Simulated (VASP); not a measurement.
# Ga4SnS3 (P4/mmm) in VASP: further runs

Runs on Ga4SnS3. Level: PBE. Tasks: single point.

All numbers are computed with VASP 6.6.1; they aren't measurements. Logs are shortened: lines on timing, memory, paths and dates and some standing lists are left out, and cuts for length are marked.

## Step 1: The cell of the first run

Symmetry: P4/mmm, No. 123, tetragonal system. The conventional cell has a = 4.092 Å, b = 4.092 Å, c = 10.120 Å, α = 90.00°, β = 90.00°, γ = 90.00°. Within 3.1 Å of Ga (site symmetry 4mm) lie 5 S at 2.38 to 2.89 Å and 1 Sn at 2.68 Å. Within 3.5 Å of Ga (site symmetry 4/mmm) lie 2 S at 2.68 Å and 4 Sn at 2.89 Å. Ga (site symmetry 4/mmm) has 6 S at 2.38 to 2.89 Å within 3.1 Å. Sn (site symmetry 4/mmm) has 6 Ga at 2.68 to 2.89 Å within 3.5 Å. Within 3.1 Å of S (site symmetry 4mm) lie 6 Ga at 2.38 to 2.89 Å. Within 3.1 Å of S (site symmetry 4/mmm) lie 6 Ga at 2.38 to 2.89 Å.

The cell was generated, and may not be a known phase.

## Step 2: Single point, PBE

The input, INCAR:

```
SYSTEM = Ga4SnS3
PREC = Accurate
ENCUT = 500
EDIFF = 1E-6
ISMEAR = 0
SIGMA = 0.1
LREAL = .FALSE.
LASPH = .TRUE.
NELM = 120
ALGO = Normal
ISIF = 2
LWAVE = .FALSE.
LCHARG = .FALSE.
GGA = PE
NBANDS = 52
GGA_COMPAT = .FALSE.
```

The input, KPOINTS:

```
regular mesh
0
G
  4 4 2
  0 0 0
```

The input, POSCAR:

```
Ga4SnS3
1.0
    4.0919407645      0.0000000000      0.0000000000
    0.0000000000      4.0919407645      0.0000000000
    0.0000000000      0.0000000000     10.1204130230
Ga Sn S
4 1 3
Direct
    0.0000000000      0.0000000000      0.2650647236
    0.5000000000      0.5000000000      0.0000000000
    0.0000000000      0.0000000000      0.7349352764
    0.5000000000      0.5000000000      0.5000000000
    0.0000000000      0.0000000000      0.0000000000
    0.5000000000      0.5000000000      0.7350047134
    0.0000000000      0.0000000000      0.5000000000
    0.5000000000      0.5000000000      0.2649952866
```

Potentials or basis: VASP PAW PBE potentials, release 64 (Ga_d, Sn_d, S).

On the command line:

```
cat potpaw_PBE.64/Ga_d/POTCAR potpaw_PBE.64/Sn_d/POTCAR potpaw_PBE.64/S/POTCAR > POTCAR
mpirun -np 1 vasp_std > vasp.out
```

OUTCAR:

```text
SYSTEM = Ga4SnS3
   PREC = Accurate
   ENCUT = 500
   EDIFF = 1E-6
   ISMEAR = 0
   LREAL = .FALSE.
   LASPH = .TRUE.
   NELM = 120
   ISIF = 2
   GGA = PE

 ion  position               nearest neighbor table
   1  0.000  0.000  0.265-   7 2.38   5 2.68
   2  0.500  0.500  0.000-   6 2.68   8 2.68   5 2.89   5 2.89   5 2.89   5 2.89
   3  0.000  0.000  0.735-   7 2.38   5 2.68
   4  0.500  0.500  0.500-   6 2.38   8 2.38
   5  0.000  0.000  0.000-   1 2.68   3 2.68   2 2.89   2 2.89   2 2.89   2 2.89
   6  0.500  0.500  0.735-   4 2.38   2 2.68
   7  0.000  0.000  0.500-   1 2.38   3 2.38
   8  0.500  0.500  0.265-   4 2.38   2 2.68

  LATTYP: Found a simple tetragonal cell.
 ALAT       =     4.0919407645
 C/A-ratio  =     2.4732550165

  Lattice vectors:

 A1 = (   4.0919407645,   0.0000000000,   0.0000000000)
 A2 = (   0.0000000000,   4.0919407645,   0.0000000000)
 A3 = (   0.0000000000,   0.0000000000,  10.1204130230)

Analysis of symmetry for initial positions (statically):
=====================================================================
 Subroutine PRICEL returns:
 Original cell was already a primitive cell.

 Routine SETGRP: Setting up the symmetry group for a
 simple tetragonal supercell.

 Subroutine GETGRP returns: Found 16 space group operations
 (whereof 16 operations were pure point group operations)
 out of a pool of 16 trial point group operations.

The static configuration has the point symmetry D_4h.

Analysis of symmetry for dynamics (positions and initial velocities):
=====================================================================
 Subroutine PRICEL returns:
 Original cell was already a primitive cell.

 Routine SETGRP: Setting up the symmetry group for a
 simple tetragonal supercell.

 Subroutine GETGRP returns: Found 16 space group operations
 (whereof 16 operations were pure point group operations)
 out of a pool of 16 trial point group operations.

The dynamic configuration has the point symmetry D_4h.

 Subroutine INISYM returns: Found 16 space group operations
 (whereof 16 operations are pure point group operations),
 and found     1 'primitive' translations

----------------------------------------------------------------------------------------

                                     Primitive cell

  volume of cell :     169.4560

  direct lattice vectors                    reciprocal lattice vectors
     4.091940765  0.000000000  0.000000000     0.244382814  0.000000000  0.000000000
     0.000000000  4.091940765  0.000000000     0.000000000  0.244382814  0.000000000
     0.000000000  0.000000000 10.120413023     0.000000000  0.000000000  0.098810197

  length of vectors
     4.091940765  4.091940765 10.120413023     0.244382814  0.244382814  0.098810197

  position of ions in fractional coordinates (direct lattice)
     0.000000000  0.000000000  0.265064724
     0.500000000  0.500000000  0.000000000
     0.000000000  0.000000000  0.734935276
     0.500000000  0.500000000  0.500000000
     0.000000000  0.000000000  0.000000000
     0.500000000  0.500000000  0.735004713
     0.000000000  0.000000000  0.500000000
     0.500000000  0.500000000  0.264995287

  ion indices of the primitive-cell ions
   primitive index   ion index
                 1           1
                 2           2
                 3           3
                 4           4
                 5           5
                 6           6
                 7           7
                 8           8

----------------------------------------------------------------------------------------

 KPOINTS: regular mesh

Automatic generation of k-mesh.
 Grid dimensions read from file:
 generate k-points for:    4    4    2

 Generating k-lattice:

  Cartesian coordinates                     Fractional coordinates (reciprocal lattice)
     0.061095704  0.000000000  0.000000000     0.250000000  0.000000000  0.000000000
     0.000000000  0.061095704  0.000000000     0.000000000  0.250000000  0.000000000
     0.000000000  0.000000000  0.049405098     0.000000000  0.000000000  0.500000000

  Length of vectors
     0.061095704  0.061095704  0.049405098

  Shift w.r.t. Gamma in fractional coordinates (k-lattice)
     0.000000000  0.000000000  0.000000000

 Subroutine IBZKPT returns following result:
 ===========================================

 Found     12 irreducible k-points:

 Following reciprocal coordinates:
            Coordinates               Weight
  0.000000  0.000000  0.000000      1.000000
  0.250000  0.000000  0.000000      4.000000
  0.500000  0.000000  0.000000      2.000000
  0.250000  0.250000  0.000000      4.000000
  0.500000  0.250000  0.000000      4.000000
  0.500000  0.500000  0.000000      1.000000
  0.000000  0.000000  0.500000      1.000000
  0.250000  0.000000  0.500000      4.000000
  0.500000  0.000000  0.500000      2.000000
  0.250000  0.250000  0.500000      4.000000
  0.500000  0.250000  0.500000      4.000000
  0.500000  0.500000  0.500000      1.000000
   k-points           NKPTS =     12   k-points in BZ     NKDIM =     12   number of bands    NBANDS=     52
   number of dos      NEDOS =    301   number of ions     NIONS =      8
   total plane-waves  NPLWV =  72000
   dimension x,y,z NGX =    30 NGY =   30 NGZ =   80
   dimension x,y,z NGXF=    60 NGYF=   60 NGZF=  160
   ions per type =               4   1   3
   NGX,Y,Z   is equivalent  to a cutoff of  12.19, 12.19, 13.14 a.u.
   NGXF,Y,Z  is equivalent  to a cutoff of  24.38, 24.38, 26.28 a.u.
 SYSTEM =  Ga4SnS3
   PREC   = accura    normal or accurate (medium, high low for compatibility)
   ISTART =      0    job   : 0-new  1-cont  2-samecut
   ICHARG =      2    charge: 1-file 2-atom 10-const
   ISPIN  =      1    spin polarized calculation?
   LNONCOLLINEAR =      F non collinear calculations
   LSORBIT =      F    spin-orbit coupling
   LASPH  =      T    aspherical Exc in radial PAW
   ENCUT  =  500.0 eV  36.75 Ry    6.06 a.u.   7.46  7.46 18.45*2*pi/ulx,y,z
   NELM   =    120;   NELMIN=  2; NELMDL= -5     # of ELM steps
   EDIFF  = 0.1E-05   stopping-criterion for ELM
   LREAL  =      F    real-space projection
   EDIFFG = 0.1E-04   stopping-criterion for IOM
   NSW    =      0    number of steps for IOM
   IBRION =     -1    ionic relax: 0-MD 1-quasi-New 2-CG
   NFREE  =      0    steps in history (QN), initial steepest desc. (CG)
   ISIF   =      2    stress and relaxation
   ISYM   =      2    0-nonsym 1-usesym 2-fastsym
   POTIM  = 0.5000    time-step for ionic-motion
   TEBEG  =    0.0;   TEEND  =   0.0 temperature during run
   PSTRESS=    0.0 pullay stress
   NELECT =      84.0000    total number of electrons
   NUPDOWN=      -1.0000    fix difference up-down
   EMIN   =  10.00;   EMAX   =-10.00  energy-range for DOS
   EFERMI =   0.00;   METHOD = LEGACY
   ISMEAR =     0;   SIGMA  =   0.10  broadening in eV -4-tet -1-fermi 0-gaus
   EFERMI_NEDOS =   21; number of points for ismear=-14 and -15
   IALGO  =     38    algorithm
   IMIX   =      4    mixing-type and parameters
     AMIX     =   0.40;   BMIX     =  1.00
     AMIX_MAG =   1.60;   BMIX_MAG =  1.00
  volume/ion in A,a.u.               =      21.18       142.94
  Fermi-wavevector in a.u.,A,eV,Ry     =   1.295634  2.448393 22.839652  1.678667
  Thomas-Fermi vector in A             =   2.427141
   LORBIT       =      0    0 simple, 1 ext, 2 COOP (PROOUT), +10 PAW based schemes
   GGA     = PE    functional components
   LHFCALC =     F    Hartree Fock is set to
   AEXX    =    0.0000 exact exchange contribution
   IVDW    =     0    specifies the selected vdW correction
   LEPSILON=     F    determine dielectric tensor
   LRPA    =     F    only Hartree local field effects (RPA)
 non-spin polarized calculation
 Gauss-broadening in eV      SIGMA  =   0.10
  energy-cutoff  :      500.00
  volume of cell :      169.46
 maximum number of plane-waves:      4356
 NGX is ok and might be reduce to    30

 number of electron      84.0000054 magnetization

 Free energy of the ion-electron system (eV)
  ---------------------------------------------------
  ext. energy  EPLUGINS =         0.00000000
  ---------------------------------------------------
  free energy    TOTEN  =       -29.57888429 eV

  energy without entropy =      -29.56323216  energy(sigma->0) =      -29.57105822

 E-fermi :   5.3127     XC(G=0): -10.1409

 val. band max:        5.2618987149   @ k =   0.0000   0.0000   0.5000
 cond. band min:       5.3201999734   @ k =   0.0000   0.0000   0.0000
 fundamental gap:      0.0583012585
 Fermi energy:         5.3126872102

 k-point     1 :       0.0000    0.0000    0.0000
  band No.  band energies     occupation
      1     -16.2046      2.00000
      2     -16.1528      2.00000
      3     -16.1388      2.00000
      4     -16.1318      2.00000
      5     -16.1318      2.00000
      6      -9.9436      2.00000
[... 44 lines left out ...]
     51      10.6517      0.00000
     52      10.7170      0.00000

 k-point     2 :       0.2500    0.0000    0.0000
  band No.  band energies     occupation
      1     -16.2004      2.00000
      2     -16.1539      2.00000
      3     -16.1350      2.00000
      4     -16.1313      2.00000
      5     -16.1292      2.00000
      6      -9.9169      2.00000
[... 44 lines left out ...]
     51       9.6086      0.00000
     52      10.4357      0.00000

 k-point     3 :       0.5000    0.0000    0.0000
  band No.  band energies     occupation
      1     -16.1968      2.00000
      2     -16.1549      2.00000
      3     -16.1382      2.00000
      4     -16.1308      2.00000
      5     -16.1190      2.00000
      6      -9.8841      2.00000
[... 44 lines left out ...]
     51       8.9020      0.00000
     52       9.0431      0.00000
[... 386 lines left out ...]
 k-point    11 :       0.5000    0.2500    0.5000
  band No.  band energies     occupation
      1     -16.1933      2.00000
      2     -16.1627      2.00000
      3     -16.1380      2.00000
      4     -16.1343      2.00000
      5     -16.1112      2.00000
      6      -9.9139      2.00000
[... 44 lines left out ...]
     51      10.6114      0.00000
     52      11.1626      0.00000

 k-point    12 :       0.5000    0.5000    0.5000
  band No.  band energies     occupation
      1     -16.1906      2.00000
      2     -16.1704      2.00000
      3     -16.1377      2.00000
      4     -16.1377      2.00000
      5     -16.1026      2.00000
      6      -9.9370      2.00000
[... 44 lines left out ...]
     51      11.9027      0.00000
     52      11.9140      0.00000

------------------------ aborting loop because EDIFF is reached ----------------------------------------

  FORCE on cell =-STRESS in cart. coord.  units (eV):
  Direction    XX          YY          ZZ          XY          YZ          ZX
  --------------------------------------------------------------------------------------
  -------------------------------------------------------------------------------------
  Total       -3.5582298     -3.5582298      5.9512453      0.0000000      0.0000000     -0.0000000
  in kB      -33.6424539    -33.6424539     56.2680051      0.0000000      0.0000000     -0.0000000
  external PRESSURE =      -3.6723009 kB  Pullay stress =       0.0000000 kB

 VOLUME and BASIS-vectors are now :
 -----------------------------------------------------------------------------
  energy-cutoff  :      500.00
  volume of cell :      169.46
      direct lattice vectors                 reciprocal lattice vectors
     4.091940765  0.000000000  0.000000000     0.244382814  0.000000000  0.000000000
     0.000000000  4.091940765  0.000000000     0.000000000  0.244382814  0.000000000
     0.000000000  0.000000000 10.120413023     0.000000000  0.000000000  0.098810197

 POSITION                                       TOTAL-FORCE (eV/Angst)
 -----------------------------------------------------------------------------------
      0.00000      0.00000      2.68256         0.000000      0.000000      0.243344
      2.04597      2.04597      0.00000         0.000000      0.000000      0.000000
      0.00000      0.00000      7.43785         0.000000      0.000000     -0.243344
      2.04597      2.04597      5.06021         0.000000      0.000000      0.000000
      0.00000      0.00000      0.00000         0.000000      0.000000      0.000000
      2.04597      2.04597      7.43855        -0.000000     -0.000000      0.053093
      0.00000      0.00000      5.06021         0.000000      0.000000      0.000000
      2.04597      2.04597      2.68186         0.000000     -0.000000     -0.053093
 -----------------------------------------------------------------------------------
    total drift:                                0.000000      0.000000      0.000000

  FREE ENERGIE OF THE ION-ELECTRON SYSTEM (eV)
  ---------------------------------------------------
  free  energy   TOTEN  =       -29.5788842885 eV

  energy  without entropy=      -29.5632321581  energy(sigma->0) =      -29.57105822
```

Wall time 2.3 min (1 thread of Intel Xeon 8481C, shared host); peak memory 0.29 GiB.

What came out:

| Quantity | Value |
| --- | --- |
| Free energy | -29.5789 eV |
| Pressure | -0.4 GPa |
| Largest force | 0.243 eV/Å |
| Band gap on the k mesh | zero (bands 42 and 43 overlap by 2.92 eV) |

Forces in eV/Å, atoms in the order of the input:
```
Ga   0.000  0.000  0.243
Ga   0.000  0.000  0.000
Ga   0.000  0.000 -0.243
Ga   0.000  0.000  0.000
Sn   0.000  0.000  0.000
S    0.000  0.000  0.053
S    0.000  0.000  0.000
S    0.000  0.000 -0.053
```

Caveat: the k points lie up to 0.38 Å⁻¹ apart, too coarse for converged energies and pressures of a metal; spin-orbit coupling is left out, which moves the levels of the heavy elements.

(Part 1 of 2 ends here.)

The gap in the log of VASP goes by the Fermi energy; the results here count the filled bands.